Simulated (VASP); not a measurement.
Input of a VASP 6.6.1 run:

File INCAR:

```
  ALGO = Normal
  EDIFF = 1E-6
  ENCUT = 600
  GGA = PS
  GGA_COMPAT = False
  ISIF = 2
  ISMEAR = -1
  ISYM = 0
  LASPH = True
  LCHARG = False
  LREAL = Auto
  LWAVE = False
  NBANDS = 270
  NELM = 120
  PREC = Accurate
  SIGMA = 0.05
```

File KPOINTS:

```
Automatic mesh
0
Gamma
  1 1 1
  0.25 0.25 0.25
```

POSCAR

```
ScAl7N8
1.0
    9.5040807862      0.0000000000      0.0000000000
    0.0000000000     10.9843104055      0.0000000000
    0.0000000000      0.0000000000      9.9897770043
Al Sc N
42 6 48
Direct
    0.1688710000      0.0855540000      0.2508970000
    0.0043860000      0.3320090000      0.2478490000
    0.0027710000      0.3347100000      0.7494550000
    0.4992080000      0.0827450000      0.2472080000
    0.4983420000      0.0865180000      0.7490780000
    0.3333600000      0.3307710000      0.2485700000
    0.3341190000      0.3362120000      0.7484130000
    0.1652690000      0.5798660000      0.2483110000
    0.1669830000      0.5826530000      0.7467950000
    0.0020480000      0.8309590000      0.7508730000
    0.8313280000      0.0872640000      0.2479990000
    0.8339700000      0.0882930000      0.7481060000
    0.6615820000      0.3270960000      0.2499850000
    0.6627090000      0.3298740000      0.7476770000
    0.5005760000      0.5803860000      0.7503140000
    0.3331440000      0.8352120000      0.2481400000
    0.3323320000      0.8299320000      0.7482860000
    0.8351060000      0.5840140000      0.2490490000
    0.8328010000      0.5840370000      0.7481670000
    0.6664370000      0.8388270000      0.2508130000
    0.0000960000      0.1662460000      0.4956620000
    0.0030250000      0.1643520000      0.0005410000
    0.3370020000      0.1693060000      0.4959200000
    0.3330970000      0.1674330000      0.0005160000
    0.1701860000      0.4164080000      0.4980200000
    0.1705120000      0.4161370000      0.9981220000
    0.0016440000      0.6698530000      0.5004760000
    0.0020030000      0.6657920000      0.9953390000
    0.6629030000      0.1623850000      0.4986460000
    0.6633940000      0.1631780000      0.9982260000
    0.4963700000      0.4158610000      0.5009180000
    0.4967980000      0.4122210000      0.9960720000
    0.3334590000      0.6656760000      0.5001810000
    0.3295490000      0.6676220000      0.9957110000
    0.1685830000      0.9124680000      0.4983930000
    0.1715870000      0.9184090000      0.9988510000
    0.6653190000      0.6681130000      0.4975550000
    0.6686240000      0.6735990000      0.9984370000
    0.4941760000      0.9188120000      0.4961400000
    0.4974970000      0.9170930000      0.0005870000
    0.8376480000      0.9202850000      0.4982200000
    0.8308270000      0.9207580000      0.9979810000
    0.1674750000      0.0826750000      0.7388420000
    0.0000880000      0.8316650000      0.2381400000
    0.4995510000      0.5835860000      0.2386910000
    0.6656190000      0.8365960000      0.7387040000
    0.8330750000      0.4158520000      0.4923090000
    0.8319530000      0.4165560000      0.9927750000
    0.0006750000      0.1662820000      0.1921500000
    0.9892740000      0.1757190000      0.6842680000
    0.3335050000      0.1668680000      0.1923080000
    0.3449590000      0.1764970000      0.6850170000
    0.1698850000      0.4150500000      0.1892230000
    0.1675420000      0.4177070000      0.6890650000
    0.0009560000      0.6508590000      0.1834060000
    0.9994580000      0.6652710000      0.6918320000
    0.6650900000      0.1649160000      0.1888780000
    0.6656490000      0.1640520000      0.6896820000
    0.4991050000      0.4039840000      0.1848940000
    0.4995940000      0.4169170000      0.6920590000
    0.3185090000      0.6734030000      0.1853100000
    0.3354400000      0.6640260000      0.6923390000
    0.1785330000      0.9252290000      0.1882660000
    0.1672270000      0.9015670000      0.6876060000
    0.8303680000      0.4138080000      0.2068460000
    0.8325990000      0.4160780000      0.7056890000
    0.6798630000      0.6761760000      0.1886800000
    0.6655490000      0.6559820000      0.6869430000
    0.4989470000      0.9162870000      0.1922520000
    0.4838000000      0.9249370000      0.6854830000
    0.8223830000      0.9264990000      0.1877390000
    0.8485920000      0.9251340000      0.6888140000
    0.1689860000      0.0811470000      0.4467430000
    0.1685990000      0.0828610000      0.9461220000
    0.0142950000      0.3278530000      0.4362250000
    0.0131850000      0.3268630000      0.9395250000
    0.4982660000      0.0819260000      0.4371790000
    0.4968570000      0.0816340000      0.9412480000
    0.3334500000      0.3346430000      0.4389620000
    0.3322460000      0.3324370000      0.9388620000
    0.1663890000      0.5833320000      0.4411660000
    0.1667760000      0.5816820000      0.9370150000
    0.0011740000      0.8344720000      0.4448240000
    0.0015150000      0.8354540000      0.9472880000
    0.8324950000      0.0852830000      0.4387150000
    0.8340130000      0.0860880000      0.9397320000
    0.6520670000      0.3252070000      0.4400450000
    0.6538990000      0.3246680000      0.9364080000
    0.4996440000      0.5824630000      0.4461490000
    0.5009680000      0.5832980000      0.9469690000
    0.3333920000      0.8302440000      0.4387330000
    0.3341830000      0.8325550000      0.9390510000
    0.8343630000      0.5968500000      0.4381840000
    0.8322590000      0.5969010000      0.9362410000
    0.6657420000      0.8372910000      0.4474080000
    0.6642690000      0.8382290000      0.9452080000
```

Potentials or basis: VASP PAW PBE potentials, release 64 (Al, Sc_sv, N).

The run is started by

```sh
$ cat potpaw_PBE.64/Al/POTCAR potpaw_PBE.64/Sc_sv/POTCAR potpaw_PBE.64/N/POTCAR > POTCAR
$ mpirun -np 1 vasp_std > vasp.out
```

Q: Estimate the pressure.

A: 0.0 GPa.

Q: What does it give for the band gap on the k mesh?

A: 4.31 eV.

Forces on the atoms (eV/Å):
```
Al  -0.004  0.000  0.006
Al   0.000  0.003 -0.008
Al   0.002  0.007 -0.003
Al   0.001  0.004 -0.005
Al   0.005 -0.003  0.005
Al   0.002  0.000  0.001
Al   0.000  0.007  0.001
Al   0.001 -0.002  0.005
Al  -0.001  0.002 -0.002
Al  -0.008 -0.009  0.008
Al   0.002  0.004 -0.006
Al  -0.002 -0.002 -0.001
Al   0.004  0.006  0.002
Al   0.002  0.001 -0.008
Al  -0.003  0.005  0.007
Al   0.006 -0.008  0.002
Al   0.003 -0.009  0.002
Al  -0.008 -0.003 -0.002
Al   0.005 -0.002 -0.005
Al  -0.001 -0.005  0.007
Al  -0.004  0.001 -0.007
Al  -0.010 -0.004 -0.001
Al  -0.001  0.003 -0.007
Al   0.005  0.003  0.002
Al   0.004  0.004  0.002
Al   0.004  0.007  0.000
Al   0.001 -0.001  0.000
Al  -0.002  0.002 -0.006
Al  -0.005  0.000 -0.002
Al  -0.003  0.002 -0.002
Al   0.004  0.001  0.004
Al   0.005  0.005 -0.005
Al  -0.004  0.001  0.002
Al  -0.003 -0.001 -0.005
Al   0.003  0.002 -0.005
Al   0.000 -0.006 -0.008
Al  -0.001 -0.003 -0.006
Al  -0.006 -0.013  0.000
Al  -0.001 -0.004 -0.006
Al  -0.004 -0.003  0.000
Al  -0.003 -0.004 -0.006
Al   0.003  0.000 -0.009
Sc  -0.005 -0.003  0.002
Sc  -0.007 -0.007  0.003
Sc   0.006 -0.002  0.003
Sc   0.006 -0.003  0.001
Sc  -0.001  0.001  0.012
Sc  -0.001  0.002  0.011
N   -0.001 -0.003  0.003
N   -0.042  0.021 -0.012
N    0.001 -0.004  0.000
N    0.040  0.025 -0.017
N   -0.001 -0.001  0.000
N   -0.002 -0.002  0.002
N    0.003 -0.046 -0.015
N   -0.002  0.000  0.003
N   -0.002 -0.003  0.000
N   -0.004 -0.002  0.002
N    0.001 -0.047 -0.013
N    0.001 -0.003  0.000
N   -0.038  0.025 -0.007
N   -0.001  0.004  0.002
N    0.041  0.029 -0.015
N    0.003 -0.044 -0.014
N   -0.004 -0.002  0.036
N   -0.004  0.000  0.036
N    0.044  0.030 -0.013
N    0.001 -0.047 -0.012
N   -0.006  0.002  0.001
N   -0.040  0.019 -0.008
N   -0.039  0.027 -0.012
N    0.046  0.030 -0.011
N    0.003 -0.004 -0.008
N   -0.003 -0.004  0.046
N    0.041 -0.021 -0.014
N    0.040 -0.021 -0.015
N    0.002  0.005  0.003
N    0.001  0.003  0.001
N    0.003 -0.001 -0.001
N    0.002 -0.003  0.000
N    0.004 -0.001  0.000
N    0.004 -0.003  0.001
N   -0.003  0.000  0.045
N    0.002 -0.002 -0.008
N    0.005  0.000  0.002
N    0.005  0.003  0.002
N   -0.047 -0.030 -0.012
N   -0.046 -0.031 -0.011
N   -0.003  0.003  0.049
N    0.005  0.006 -0.004
N    0.001  0.000 -0.002
N    0.003  0.004  0.001
N    0.003  0.051 -0.014
N    0.001  0.051 -0.013
N    0.003  0.004 -0.007
N   -0.003  0.004  0.045
```

Caveat: the PAW data sets were made with another functional, which shifts forces and pressure a little; a shifted mesh leaves out Γ, where band edges can lie. A k mesh can miss the band edges.

Timing: the PBEsol single point behind this (96 atoms in its input) took 77 min on one MPI rank of Intel Xeon 8259CL. The host was shared with other jobs.
